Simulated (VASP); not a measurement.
# CuSi16 (a cell with a defect) in VASP: relaxation of the atoms with PBE

Aim: the relaxation of the atoms of CuSi16 (a cell with a defect) with PBE.

Program: VASP 6.6.1. These are calculated values, not measurements. Logs are shortened: lines on timing, memory, paths and dates and some standing lists are left out, and cuts for length are marked.

## Step 1: The cell of the first run

The cell holds a defect, 17 atoms: a = 7.679 Å, b = 7.679 Å, c = 7.679 Å, α = 60.00°, β = 60.00°, γ = 60.00°.

## Step 2: Relaxation of the atoms, PBE, collinear spin

INCAR

```
PREC     = Accurate       # precision mode
ENCUT    = 520            # plane-wave cutoff, eV
EDIFF    = 1E-6           # SCF threshold, eV
ISMEAR   = -1             # smearing method
SIGMA    = 0.05           # smearing width, eV
LREAL    = Auto         
LASPH    = True           # aspherical terms in the spheres
NELM     = 150            # most SCF steps
ALGO     = Normal         # electronic algorithm
ISIF     = 2              # what is computed and relaxed
LWAVE    = False          # write WAVECAR
LCHARG   = False          # write CHGCAR
ISPIN    = 2              # spin polarisation
MAGMOM   = 0 0 0 0 0 0 0 0 0 0 0 0 0 0 0 0 1 # initial moments
LORBIT   = 11             # projections on sites
LMAXMIX  = 4              # l up to which the mixer works
GGA      = PE             # functional
IBRION   = 2              # ionic algorithm
NSW      = 80             # ionic steps
EDIFFG   = -0.03          # ionic threshold
KPAR     = 2
```

KPOINTS

```
Automatic mesh
0
Gamma
  2 2 2
```

POSCAR

```
CuSi16
1.0
    0.0000000000      5.4300000000      5.4300000000
    5.4300000000      0.0000000000      5.4300000000
    5.4300000000      5.4300000000      0.0000000000
Si Cu
16 1
Direct
    0.0000000000      0.0000000000      0.0000000000
    0.1250000000      0.1250000000      0.1250000000
    0.0000000000      0.0000000000      0.5000000000
    0.1250000000      0.1250000000      0.6250000000
    0.0000000000      0.5000000000      0.0000000000
    0.1250000000      0.6250000000      0.1250000000
    0.0000000000      0.5000000000      0.5000000000
    0.1250000000      0.6250000000      0.6250000000
    0.5000000000      0.0000000000      0.0000000000
    0.6250000000      0.1250000000      0.1250000000
    0.5000000000      0.0000000000      0.5000000000
    0.6250000000      0.1250000000      0.6250000000
    0.5000000000      0.5000000000      0.0000000000
    0.6250000000      0.6250000000      0.1250000000
    0.5000000000      0.5000000000      0.5000000000
    0.6250000000      0.6250000000      0.6250000000
    0.7583357000      0.2430751000      0.7586212000
```

Potentials or basis: VASP PAW PBE potentials, release 64 (Si, Cu).

Started as:

```console
$ cat potpaw_PBE.64/Si/POTCAR potpaw_PBE.64/Cu/POTCAR > POTCAR
$ mpirun -np 4 vasp_std > vasp.out
```

OUTCAR:

```text
PREC = Accurate
   ENCUT = 520
   EDIFF = 1E-6
   ISMEAR = -1
   LREAL = Auto
   LASPH = True
   NELM = 150
   ISIF = 2
   ISPIN = 2
   LORBIT = 11
   GGA = PE
   IBRION = 2
   NSW = 80
   EDIFFG = -0.03

 ion  position               nearest neighbor table
   1  0.000  0.000  0.000-   2 2.35   4 2.35   6 2.35  10 2.35  17 2.62
   2  0.125  0.125  0.125-   1 2.35   3 2.35   5 2.35   9 2.35
   3  0.000  0.000  0.500-   2 2.35   4 2.35   8 2.35  12 2.35  17 2.73
   4  0.125  0.125  0.625-  17 2.30   3 2.35   7 2.35  11 2.35   1 2.35
   5  0.000  0.500  0.000-   2 2.35   6 2.35   8 2.35  14 2.35
   6  0.125  0.625  0.125-   1 2.35   5 2.35   7 2.35  13 2.35
   7  0.000  0.500  0.500-   4 2.35   6 2.35   8 2.35  16 2.35  17 2.71
   8  0.125  0.625  0.625-   3 2.35   5 2.35   7 2.35  15 2.35
   9  0.500  0.000  0.000-   2 2.35  10 2.35  12 2.35  14 2.35  17 2.72
  10  0.625  0.125  0.125-  17 2.30   9 2.35  11 2.35  13 2.35   1 2.35
  11  0.500  0.000  0.500-   4 2.35  10 2.35  12 2.35  16 2.35
  12  0.625  0.125  0.625-   3 2.35   9 2.35  11 2.35  15 2.35  17 2.42
  13  0.500  0.500  0.000-   6 2.35  10 2.35  14 2.35  16 2.35  17 2.71
  14  0.625  0.625  0.125-   5 2.35   9 2.35  13 2.35  15 2.35
  15  0.500  0.500  0.500-   8 2.35  12 2.35  14 2.35  16 2.35  17 2.81
  16  0.625  0.625  0.625-   7 2.35  11 2.35  13 2.35  15 2.35  17 2.40
  17  0.758  0.243  0.759-  10 2.30   4 2.30  16 2.40  12 2.42   1 2.62  13 2.71   7 2.71   9 2.72
                             3 2.73  15 2.81

  LATTYP: Found a face centered cubic cell.
 ALAT       =    10.8600000000

  Lattice vectors:

 A1 = (   0.0000000000,   5.4300000000,   5.4300000000)
 A2 = (   5.4300000000,   0.0000000000,   5.4300000000)
 A3 = (   5.4300000000,   5.4300000000,   0.0000000000)

Analysis of symmetry for initial positions (statically):
=====================================================================
 Subroutine PRICEL returns:
 Original cell was already a primitive cell.

 Routine SETGRP: Setting up the symmetry group for a
 face centered cubic supercell.

 Subroutine GETGRP returns: Found  1 space group operations
 (whereof  1 operations were pure point group operations)
 out of a pool of 48 trial point group operations.

The static configuration has the point symmetry C_1 .

Analysis of symmetry for dynamics (positions and initial velocities):
=====================================================================
 Subroutine PRICEL returns:
 Original cell was already a primitive cell.

 Routine SETGRP: Setting up the symmetry group for a
 face centered cubic supercell.

 Subroutine GETGRP returns: Found  1 space group operations
 (whereof  1 operations were pure point group operations)
 out of a pool of 48 trial point group operations.

The dynamic configuration has the point symmetry C_1 .
[... 153 lines left out ...]
   AEXX    =    0.0000 exact exchange contribution
   IVDW    =     0    specifies the selected vdW correction
   LEPSILON=     F    determine dielectric tensor
   LRPA    =     F    only Hartree local field effects (RPA)
 conjugate gradient relaxation of ions
 spin polarized calculation
  energy-cutoff  :      520.00
  volume of cell :      320.21
 maximum number of plane-waves:      8646
 NGX is ok and might be reduce to    60

--------------------------------------- Ionic step        1  -------------------------------------------

 number of electron      75.0000004 magnetization      -0.0000876

 number of electron      75.0000004 magnetization       0.0000579

 Free energy of the ion-electron system (eV)
  ---------------------------------------------------
  ext. energy  EPLUGINS =         0.00000000
  ---------------------------------------------------
  free energy    TOTEN  =       -87.40963015 eV

  energy without entropy =      -87.35490340  energy(sigma->0) =      -87.38226677

------------------------ aborting loop because EDIFF is reached ----------------------------------------

  FORCE on cell =-STRESS in cart. coord.  units (eV):
  Direction    XX          YY          ZZ          XY          YZ          ZX
  --------------------------------------------------------------------------------------
  -------------------------------------------------------------------------------------
  Total        9.4767287      9.5258659      9.4765151     -0.0633410     -0.0817606     -0.9376796
  in kB       47.4175977     47.6634594     47.4165287     -0.3169320     -0.4090958     -4.6917574
  external PRESSURE =      47.4991953 kB  Pullay stress =       0.0000000 kB
[... 350 lines left out ...]
--------------------------------------- Ionic step        8  -------------------------------------------

 number of electron      74.9999996 magnetization      -0.0000011

 Free energy of the ion-electron system (eV)
  ---------------------------------------------------
  ext. energy  EPLUGINS =         0.00000000
  ---------------------------------------------------
  free energy    TOTEN  =       -87.49219803 eV

  energy without entropy =      -87.42112311  energy(sigma->0) =      -87.45666057

 E-fermi :   6.8795     XC(G=0):  -9.6683

 val. band max:        6.2721832796   @ k =   0.0000   0.0000   0.0000
 cond. band min:       6.8808894658   @ k =   0.0000   0.0000   0.5000
 fundamental gap:      0.6087061862
 Fermi energy:         6.8795051314

 spin component 1

 k-point     1 :       0.0000    0.0000    0.0000
  band No.  band energies     occupation
      1      -5.9317      1.00000
      2      -3.5410      1.00000
      3      -3.5372      1.00000
      4      -3.5332      1.00000
      5      -3.5308      1.00000
      6      -2.0347      1.00000
[... 397 lines left out ...]
     47      10.4640      0.00000
     48      10.4662      0.00000
 Fermi energy:         6.8795051314

 spin component 2

 k-point     1 :       0.0000    0.0000    0.0000
  band No.  band energies     occupation
      1      -5.9317      1.00000
      2      -3.5410      1.00000
      3      -3.5372      1.00000
      4      -3.5332      1.00000
      5      -3.5308      1.00000
      6      -2.0347      1.00000
[... 441 lines left out ...]
  FREE ENERGIE OF THE ION-ELECTRON SYSTEM (eV)
  ---------------------------------------------------
  free  energy   TOTEN  =       -87.4921980268 eV

  energy  without entropy=      -87.4211231069  energy(sigma->0) =      -87.45666057

 reached required accuracy - stopping structural energy minimisation

 total charge

# of ion       s       p       d       tot
------------------------------------------
    1        0.736   0.948   0.000   1.684
    2        0.741   0.955   0.000   1.696
    3        0.737   0.948   0.000   1.685
    4        0.732   0.968   0.000   1.700
    5        0.739   0.964   0.000   1.703
    6        0.741   0.955   0.000   1.696
[... 9 lines left out ...]
   16        0.732   0.969   0.000   1.700
   17        0.468   0.397   9.228  10.093
--------------------------------------------------
tot         12.292  15.690   9.228  37.210

 magnetization (x)

# of ion       s       p       d       tot
------------------------------------------
    1       -0.000  -0.000   0.000  -0.000
    2        0.000  -0.000   0.000  -0.000
    3       -0.000   0.000   0.000   0.000
    4        0.000   0.000   0.000   0.000
    5       -0.000  -0.000   0.000  -0.000
    6       -0.000   0.000   0.000   0.000
[... 9 lines left out ...]
   16        0.000   0.000   0.000   0.000
   17        0.000   0.000  -0.000  -0.000
--------------------------------------------------
tot         -0.000   0.000  -0.000  -0.000
```

OSZICAR:

```text
N       E                     dE             d eps       ncg     rms          rms(c)
DAV:   1     0.354135063162E+03    0.35414E+03   -0.28230E+04  1536   0.135E+03
DAV:   2    -0.464506619801E+02   -0.40059E+03   -0.37769E+03  1632   0.261E+02
DAV:   3    -0.891810641570E+02   -0.42730E+02   -0.40734E+02  2064   0.823E+01
[... 68 lines left out ...]
DAV:   1    -0.874920942959E+02   -0.39020E-03   -0.15735E-01  1672   0.150E+00    0.550E-02
DAV:   2    -0.874922151614E+02   -0.12087E-03   -0.14665E-03  2400   0.244E-01    0.303E-02
DAV:   3    -0.874922040915E+02    0.11070E-04   -0.66549E-05  2352   0.170E-01    0.198E-02
DAV:   4    -0.874921994032E+02    0.46883E-05   -0.35179E-05  2336   0.137E-01    0.106E-02
DAV:   5    -0.874921981521E+02    0.12511E-05   -0.89995E-06  2232   0.545E-02    0.325E-03
DAV:   6    -0.874921980268E+02    0.12532E-06   -0.80799E-07  1152   0.966E-03
   8 F= -.87492198E+02 E0= -.87456661E+02  d E =-.494134E-03  mag=    -0.0000
```

CONTCAR:

```text
CuSi16
   1.00000000000000
     0.0000000000000000    5.4299999999999997    5.4299999999999997
     5.4299999999999997    0.0000000000000000    5.4299999999999997
     5.4299999999999997    5.4299999999999997    0.0000000000000000
  Si              Cu
    16     1
Direct
     0.0009859209331727    0.9989565327863474    0.0010153298517768
     0.1242899229452113    0.1266763409627298    0.1242829341445837
     0.0019610525289431    0.9989992368693169    0.4986034256640667
     0.1334987292352527    0.1221906091165915    0.6220123794620497
     0.9997823527597174    0.5001723232911894    0.9997741421625130
     0.1242882156633777    0.6246524714702589    0.1242816613816805
[... 9 lines left out ...]
     0.6235442869166484    0.6290493857645072    0.6235423597418287
     0.7537909189564275    0.2470891754461609    0.7538923341610455

  0.00000000E+00  0.00000000E+00  0.00000000E+00
  0.00000000E+00  0.00000000E+00  0.00000000E+00
  0.00000000E+00  0.00000000E+00  0.00000000E+00
  0.00000000E+00  0.00000000E+00  0.00000000E+00
  0.00000000E+00  0.00000000E+00  0.00000000E+00
  0.00000000E+00  0.00000000E+00  0.00000000E+00
[... 9 lines left out ...]
  0.00000000E+00  0.00000000E+00  0.00000000E+00
  0.00000000E+00  0.00000000E+00  0.00000000E+00
```

Wall time 8.6 min (4 MPI ranks of Intel Xeon 6975P-C (Granite Rapids), shared host); peak memory 0.48 GiB.

Results:

* Free energy: -87.4922 eV
* Energy gained by relaxing: 4.9 meV/atom
* Ionic steps: 8
* Pressure after relaxing: 4.3 GPa
* Largest force after relaxing: 0.017 eV/Å
* Net moment: 0.00 μB per cell
* Valence electrons inside the program's atomic spheres: Si 1.68, 1.70, 1.69, 1.72 (each value once); Cu 10.09

Forces in eV/Å, atoms in the order of the input:
```
Si  -0.001 -0.007 -0.001
Si  -0.003  0.003 -0.003
Si   0.007  0.003  0.006
Si   0.003  0.008 -0.002
Si  -0.001 -0.003 -0.001
Si   0.002  0.003  0.003
Si  -0.005  0.000 -0.008
Si  -0.010 -0.011  0.009
Si   0.006  0.003  0.007
Si  -0.003  0.007  0.004
Si   0.004  0.005  0.004
Si  -0.008 -0.001 -0.008
Si  -0.008  0.000 -0.005
Si   0.009 -0.010 -0.010
Si   0.002  0.009  0.002
Si   0.007  0.001  0.007
Cu  -0.002 -0.009 -0.002
```

Stress tensor (GPa, compression positive):
```
 4.25 -0.01 -0.09
-0.01  4.26 -0.02
-0.09 -0.02  4.25
```

The path:
| step | energy change (eV) | largest force (eV/Å) | pressure (GPa) |
| --- | --- | --- | --- |
| 1 | 0.0000 | 1.0205 | 4.75 |
| 2 | -0.0764 | 0.2173 | 4.30 |
| 3 | -0.0765 | 0.2281 | 4.26 |
| 4 | -0.0797 | 0.1188 | 4.24 |
| 5 | -0.0799 | 0.1214 | 4.26 |
| 6 | -0.0814 | 0.0775 | 4.25 |
| 7 | -0.0821 | 0.0479 | 4.25 |
| 8 | -0.0826 | 0.0170 | 4.25 |

Final structure:
```
Si Cu
1.0
     0.00000    5.43000    5.43000
     5.43000    0.00000    5.43000
     5.43000    5.43000    0.00000
Si Cu
16 1
Direct
  0.00099 0.99896 0.00102
  0.12429 0.12668 0.12428
  0.00196 0.99900 0.49860
  0.13350 0.12219 0.62201
  0.99978 0.50017 0.99977
  0.12429 0.62465 0.12428
  0.00180 0.50049 0.49861
  0.12425 0.62468 0.62629
  0.49861 0.99900 0.00197
  0.62198 0.12216 0.13359
  0.50220 0.99813 0.50228
  0.62390 0.12412 0.62390
  0.49862 0.50047 0.00181
  0.62630 0.62468 0.12424
  0.49854 0.50157 0.49853
  0.62354 0.62905 0.62354
  0.75379 0.24709 0.75389
```

Caveat: the k points lie up to 0.50 Å⁻¹ apart.
